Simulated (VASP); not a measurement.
# Zr (P4/mmm) in VASP: single point with PBEsol

Aim: the single point of Zr with PBEsol.

All numbers are computed with VASP 6.6.1; they aren't measurements. Logs are shortened: lines on timing, memory, paths and dates and some standing lists are left out, and cuts for length are marked.

### Step 1. The cell of the first run

The structure is tetragonal, space group P4/mmm (No. 123). The conventional cell has a = 3.156 Å, b = 3.156 Å, c = 4.460 Å, α = 90.00°, β = 90.00°, γ = 90.00°. Zr (site symmetry 4/mmm) has 4 Zr at 3.16 Å within 4.2 Å.

### Step 2. Single point, PBEsol

File INCAR:

```
PREC     = Accurate       # precision mode
ENCUT    = 500            # plane-wave cutoff, eV
EDIFF    = 1E-6           # SCF threshold, eV
ISMEAR   = -1             # smearing method
SIGMA    = 0.1            # smearing width, eV
LREAL    = False          # projectors in reciprocal space
LASPH    = True           # aspherical terms in the spheres
NELM     = 120            # most SCF steps
ALGO     = Normal         # electronic algorithm
ISIF     = 2              # what is computed and relaxed
LWAVE    = False          # write WAVECAR
LCHARG   = False          # write CHGCAR
GGA      = PS             # functional
NBANDS   = 12             # bands
GGA_COMPAT= False
```

File KPOINTS:

```
Automatic mesh
0
Gamma
  7 7 5
```

File POSCAR:

```
Zr
1.0
    3.1564100000      0.0000000000      0.0000000000
    0.0000000000      3.1564100000      0.0000000000
    0.0000000000      0.0000000000      4.4601700000
Zr
1
Direct
    0.5000000000      0.5000000000      0.5000000000
```

Potentials or basis: VASP PAW PBE potentials, release 64 (Zr_sv).

Started as:

```
> cat potpaw_PBE.64/Zr_sv/POTCAR > POTCAR
> mpirun -np 1 vasp_std > vasp.out
```

OUTCAR:

```text
PREC = Accurate
   ENCUT = 500
   EDIFF = 1E-6
   ISMEAR = -1
   LREAL = False
   LASPH = True
   NELM = 120
   ISIF = 2
   GGA = PS

 ion  position               nearest neighbor table
   1  0.500  0.500  0.500-

  LATTYP: Found a simple tetragonal cell.
 ALAT       =     3.1564100000
 C/A-ratio  =     1.4130515364

  Lattice vectors:

 A1 = (   3.1564100000,   0.0000000000,   0.0000000000)
 A2 = (   0.0000000000,   3.1564100000,   0.0000000000)
 A3 = (   0.0000000000,   0.0000000000,   4.4601700000)

Analysis of symmetry for initial positions (statically):
=====================================================================
 Subroutine PRICEL returns:
 Original cell was already a primitive cell.

 Routine SETGRP: Setting up the symmetry group for a
 simple tetragonal supercell.

 Subroutine GETGRP returns: Found 16 space group operations
 (whereof 16 operations were pure point group operations)
 out of a pool of 16 trial point group operations.

The static configuration has the point symmetry D_4h.

Analysis of symmetry for dynamics (positions and initial velocities):
=====================================================================
 Subroutine PRICEL returns:
 Original cell was already a primitive cell.

 Routine SETGRP: Setting up the symmetry group for a
 simple tetragonal supercell.

 Subroutine GETGRP returns: Found 16 space group operations
 (whereof 16 operations were pure point group operations)
 out of a pool of 16 trial point group operations.

The dynamic configuration has the point symmetry D_4h.

 Subroutine INISYM returns: Found 16 space group operations
 (whereof 16 operations are pure point group operations),
 and found     1 'primitive' translations

----------------------------------------------------------------------------------------

                                     Primitive cell

  volume of cell :      44.4363

  direct lattice vectors                    reciprocal lattice vectors
     3.156410000  0.000000000  0.000000000     0.316815623  0.000000000  0.000000000
     0.000000000  3.156410000  0.000000000     0.000000000  0.316815623  0.000000000
     0.000000000  0.000000000  4.460170000     0.000000000  0.000000000  0.224206701

  length of vectors
     3.156410000  3.156410000  4.460170000     0.316815623  0.316815623  0.224206701

  position of ions in fractional coordinates (direct lattice)
     0.500000000  0.500000000  0.500000000

  ion indices of the primitive-cell ions
   primitive index   ion index
                 1           1

----------------------------------------------------------------------------------------

 KPOINTS: Automatic mesh

Automatic generation of k-mesh.
 Grid dimensions read from file:
 generate k-points for:    7    7    5

 Generating k-lattice:

  Cartesian coordinates                     Fractional coordinates (reciprocal lattice)
     0.045259375  0.000000000  0.000000000     0.142857143  0.000000000  0.000000000
     0.000000000  0.045259375  0.000000000     0.000000000  0.142857143  0.000000000
     0.000000000  0.000000000  0.044841340     0.000000000  0.000000000  0.200000000

  Length of vectors
     0.045259375  0.045259375  0.044841340

  Shift w.r.t. Gamma in fractional coordinates (k-lattice)
     0.000000000  0.000000000  0.000000000

 Subroutine IBZKPT returns following result:
 ===========================================

 Found     30 irreducible k-points:

 Following reciprocal coordinates:
            Coordinates               Weight
  0.000000  0.000000  0.000000      1.000000
  0.142857  0.000000  0.000000      4.000000
  0.285714  0.000000  0.000000      4.000000
  0.428571  0.000000  0.000000      4.000000
  0.142857  0.142857  0.000000      4.000000
  0.285714  0.142857  0.000000      8.000000
[... 16 lines left out ...]
  0.285714  0.000000  0.400000      8.000000
  0.428571  0.000000  0.400000      8.000000
 [... further k-points ...]
   k-points           NKPTS =     30   k-points in BZ     NKDIM =     30   number of bands    NBANDS=     12
   number of dos      NEDOS =    301   number of ions     NIONS =      1
   total plane-waves  NPLWV =  20736
   dimension x,y,z NGX =    24 NGY =   24 NGZ =   36
   dimension x,y,z NGXF=    48 NGYF=   48 NGZF=   72
   ions per type =               1
   NGX,Y,Z   is equivalent  to a cutoff of  12.64, 12.64, 13.42 a.u.
   NGXF,Y,Z  is equivalent  to a cutoff of  25.28, 25.28, 26.84 a.u.
 SYSTEM =  unknown system
   PREC   = accura    normal or accurate (medium, high low for compatibility)
   ISTART =      0    job   : 0-new  1-cont  2-samecut
   ICHARG =      2    charge: 1-file 2-atom 10-const
   ISPIN  =      1    spin polarized calculation?
   LNONCOLLINEAR =      F non collinear calculations
   LSORBIT =      F    spin-orbit coupling
   LASPH  =      T    aspherical Exc in radial PAW
   ENCUT  =  500.0 eV  36.75 Ry    6.06 a.u.   5.75  5.75  8.13*2*pi/ulx,y,z
   NELM   =    120;   NELMIN=  2; NELMDL= -5     # of ELM steps
   EDIFF  = 0.1E-05   stopping-criterion for ELM
   LREAL  =      F    real-space projection
   EDIFFG = 0.1E-04   stopping-criterion for IOM
   NSW    =      0    number of steps for IOM
   IBRION =     -1    ionic relax: 0-MD 1-quasi-New 2-CG
   NFREE  =      0    steps in history (QN), initial steepest desc. (CG)
   ISIF   =      2    stress and relaxation
   ISYM   =      2    0-nonsym 1-usesym 2-fastsym
   POTIM  = 0.5000    time-step for ionic-motion
   TEBEG  =    0.0;   TEEND  =   0.0 temperature during run
   PSTRESS=    0.0 pullay stress
   NELECT =      12.0000    total number of electrons
   NUPDOWN=      -1.0000    fix difference up-down
   EMIN   =  10.00;   EMAX   =-10.00  energy-range for DOS
   EFERMI =   0.00;   METHOD = LEGACY
   ISMEAR =    -1;   SIGMA  =   0.10  broadening in eV -4-tet -1-fermi 0-gaus
   EFERMI_NEDOS =   21; number of points for ismear=-14 and -15
   IALGO  =     38    algorithm
   IMIX   =      4    mixing-type and parameters
     AMIX     =   0.40;   BMIX     =  1.00
     AMIX_MAG =   1.60;   BMIX_MAG =  1.00
  volume/ion in A,a.u.               =      44.44       299.87
  Fermi-wavevector in a.u.,A,eV,Ry     =   1.058171  1.999653 15.234794  1.119726
  Thomas-Fermi vector in A             =   2.193471
   LORBIT       =      0    0 simple, 1 ext, 2 COOP (PROOUT), +10 PAW based schemes
   GGA     = PS    functional components
   LHFCALC =     F    Hartree Fock is set to
   AEXX    =    0.0000 exact exchange contribution
   IVDW    =     0    specifies the selected vdW correction
   LEPSILON=     F    determine dielectric tensor
   LRPA    =     F    only Hartree local field effects (RPA)
 non-spin polarized calculation
  energy-cutoff  :      500.00
  volume of cell :       44.44
 maximum number of plane-waves:      1136
 NGX is ok and might be reduce to    24
   NGX = 11   NGY = 11   NGZ = 17

 number of electron      12.0000001 magnetization

 Free energy of the ion-electron system (eV)
  ---------------------------------------------------
  ext. energy  EPLUGINS =         0.00000000
  ---------------------------------------------------
  free energy    TOTEN  =        -6.84946698 eV

  energy without entropy =       -6.78978541  energy(sigma->0) =       -6.81962619

 E-fermi :   3.0587     XC(G=0):  -8.3178

 val. band max:        3.0074066267   @ k =   0.4286   0.4286   0.4000
 cond. band min:       3.0633783160   @ k =   0.4286   0.2857   0.2000
 fundamental gap:      0.0559716892
 Fermi energy:         3.0587121669

 k-point     1 :       0.0000    0.0000    0.0000
  band No.  band energies     occupation
      1     -46.4161      2.00000
      2     -24.5815      2.00000
      3     -24.0277      2.00000
      4     -24.0277      2.00000
      5      -0.8317      2.00000
      6       1.9143      1.99998
      7       2.2234      1.99953
      8       5.8457      0.00000
      9       5.8457      0.00000
     10       7.0345      0.00000
     11       7.3279      0.00000
     12      12.3022      0.00000

 k-point     2 :       0.1429    0.0000    0.0000
  band No.  band energies     occupation
      1     -46.4061      2.00000
      2     -24.5706      2.00000
      3     -24.1363      2.00000
      4     -24.0186      2.00000
      5      -0.4264      2.00000
      6       2.1617      1.99975
      7       2.5105      1.99171
      8       4.8186      0.00000
      9       5.9002      0.00000
     10       6.5564      0.00000
     11       8.4321      0.00000
     12      11.9657      0.00000

 k-point     3 :       0.2857    0.0000    0.0000
  band No.  band energies     occupation
      1     -46.3836      2.00000
      2     -24.5458      2.00000
      3     -24.3736      2.00000
      4     -23.9980      2.00000
      5       0.5604      2.00000
      6       2.5757      1.98416
      7       3.4376      0.04426
      8       3.6301      0.00658
      9       5.6899      0.00000
     10       6.0263      0.00000
     11       9.9206      0.00000
     12       9.9792      0.00000
[... 286 lines left out ...]
 k-point    23 :       0.2857    0.0000    0.4000
  band No.  band energies     occupation
      1     -46.3832      2.00000
      2     -24.5572      2.00000
      3     -24.3725      2.00000
      4     -23.9975      2.00000
      5       1.2188      2.00000
      6       2.2938      1.99905
      7       3.3929      0.06833
      8       4.5180      0.00000
      9       5.7130      0.00000
     10       5.8767      0.00000
     11       6.1734      0.00000
     12      11.5258      0.00000

 k-point    24 :       0.4286    0.0000    0.4000
  band No.  band energies     occupation
      1     -46.3651      2.00000
      2     -24.5565      2.00000
      3     -24.5366      2.00000
      4     -23.9810      2.00000
      5       1.8636      1.99999
      6       2.0561      1.99991
      7       4.5960      0.00000
      8       4.7880      0.00000
      9       5.1473      0.00000
     10       6.0001      0.00000
     11       6.6259      0.00000
     12      10.2542      0.00000

 [... further k-points ...]
[... 5 lines left out ...]
  --------------------------------------------------------------------------------------
  -------------------------------------------------------------------------------------
  Total       -3.6960374     -3.6960374     -2.5741856      0.0000000      0.0000000      0.0000000
  in kB     -133.2627296   -133.2627296    -92.8137248      0.0000000      0.0000000      0.0000000
  external PRESSURE =    -119.7797280 kB  Pullay stress =       0.0000000 kB

 VOLUME and BASIS-vectors are now :
 -----------------------------------------------------------------------------
  energy-cutoff  :      500.00
  volume of cell :       44.44
      direct lattice vectors                 reciprocal lattice vectors
     3.156410000  0.000000000  0.000000000     0.316815623  0.000000000  0.000000000
     0.000000000  3.156410000  0.000000000     0.000000000  0.316815623  0.000000000
     0.000000000  0.000000000  4.460170000     0.000000000  0.000000000  0.224206701

 POSITION                                       TOTAL-FORCE (eV/Angst)
 -----------------------------------------------------------------------------------
      1.57821      1.57821      2.23008         0.000000      0.000000      0.000000
 -----------------------------------------------------------------------------------
    total drift:                                0.000000      0.000000     -0.000000

  FREE ENERGIE OF THE ION-ELECTRON SYSTEM (eV)
  ---------------------------------------------------
  free  energy   TOTEN  =        -6.8494669760 eV

  energy  without entropy=       -6.7897854126  energy(sigma->0) =       -6.81962619
```

Run time: 6 s. Hardware: 1 thread of Intel Xeon Platinum 8559C (Emerald Rapids), shared host; peak memory 0.15 GiB.

What came out:

| Item | Value |
| --- | --- |
| Free energy | -6.8495 eV |
| Pressure | -12.0 GPa |
| Band gap on the k mesh | zero (band 6 reaches 3.62 eV, above the bottom of band 7 at 2.22 eV) |

Stress tensor (GPa, compression positive):
```
-13.33   0.00   0.00
  0.00 -13.33   0.00
  0.00   0.00  -9.28
```

Levels at points of the mesh, in eV from the Fermi level:
```csv
k point,band 2,band 3,band 4,band 5,band 6,band 7,band 8,band 9,band 10,band 11
"(0.00, 0.00, 0.00)",-27.64,-27.09,-27.09,-3.89,-1.14,-0.84,2.79,2.79,3.98,4.27
```

Caveat: the PAW data sets were made with another functional, which shifts forces and pressure a little.
